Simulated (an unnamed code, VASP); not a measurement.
## CsB7 in VASP and in the unnamed code

The input INCAR:

```
SYSTEM = CsB7
ALGO = Normal
EDIFF = 1E-7
EDIFFG = -0.04
ENCUT = 600
GGA = PE
IBRION = 2
ISIF = 3
ISMEAR = 0
LASPH = .TRUE.
LCHARG = .FALSE.
LREAL = .FALSE.
LWAVE = .FALSE.
NELM = 100
NSW = 90
PREC = Accurate
SIGMA = 0.1
```

File KPOINTS:

```
k-points
0
G
  4 4 4
  0 0 0
```

POSCAR

```
CsB7
1.0
    5.1689779200      0.0000000000      0.0000000000
    0.0000000000      5.1689779200      0.0000000000
    0.0000000000      0.0000000000      5.1689779200
Cs B
1 7
Direct
    0.0000000000      0.0000000000      0.0000000000
    0.2526152100      0.2526152100      0.2526152100
    0.0000000000      0.5000000000      0.5000000000
    0.5000000000      0.5000000000      0.0000000000
    0.5000000000      0.0000000000      0.5000000000
    0.7473847900      0.2526152100      0.7473847900
    0.7473847900      0.7473847900      0.2526152100
    0.2526152100      0.7473847900      0.7473847900
```

Input for the unnamed code:

```yaml
crystal:
  lattice:
    - [5.16897792, 0.0, 0.0]
    - [0.0, 5.16897792, 0.0]
    - [0.0, 0.0, 5.16897792]
  atoms:
    - { symbol: Cs, position: [0.0, 0.0, 0.0] }
    - { symbol: B, position: [0.25261521, 0.25261521, 0.25261521] }
    - { symbol: B, position: [0.0, 0.5, 0.5] }
    - { symbol: B, position: [0.5, 0.5, 0.0] }
    - { symbol: B, position: [0.5, 0.0, 0.5] }
    - { symbol: B, position: [0.74738479, 0.25261521, 0.74738479] }
    - { symbol: B, position: [0.74738479, 0.74738479, 0.25261521] }
    - { symbol: B, position: [0.25261521, 0.74738479, 0.74738479] }
basis:
  ecutwfc: 420
kpoints:
  mp_grid: { grid: [4, 4, 4] }
hamiltonian:
  xc: pbe
scf:
  occupations: { method: gaussian, width: 0.1 }
  lower_state_search: "off"
output:
  forces: true
  stress: true
  eigenvalues: true
relax:
  adjacent_minimum: "off"
  f_tol: 0.04
  max_steps: 70
  cell: { stress_tol: 0.4 }
```

Change from the starting cell: species swapped into the Si7Ge type (P-43m, No. 215).

Alike in both runs: task relaxation of cell and atoms; functional PBE; k mesh 4 × 4 × 4; occupations gaussian, width 0.1 eV; no spin polarisation.

|  | VASP | unnamed code |
| --- | --- | --- |
| version | VASP 6.6.1 | unnamed code |
| potentials or method | VASP PAW PBE potentials, release 64 (Cs_sv, B), cutoff 600 eV | scalar-relativistic, plane waves, PAW |
| valence electrons in the cell | 30 | 30 |

|  | VASP | unnamed code | unnamed code less VASP |
| --- | --- | --- | --- |
| gap on the k mesh at the Fermi level, each at its own relaxed structure (eV) | none | none | - |
| relaxed volume (Å³/atom) | 11.00 | 10.95 | -0.050 |
| relaxed length of the cell vector where the two differ most in proportion (Å) | 4.447 | 4.441 | -0.0067 |

A gap of «none» marks a metal or a gap that the smearing closes.

Neither program's run includes spin-orbit coupling. Noted on VASP's run: the volume moved by over 15 %.

Run times:

- unnamed code: 35 s of wall time on 1 thread of an Arm Neoverse V1, started by `dft run input.yaml --threads 1 --pin off --max-ram 2048MiB --backend cpu --events-out ev --progress --plain --runs-dir out`.

Each time is that of a single run on a host shared with other jobs, which can slow it. The unnamed code's time covers its whole relaxation, of 10 steps. The unnamed code was a development build.
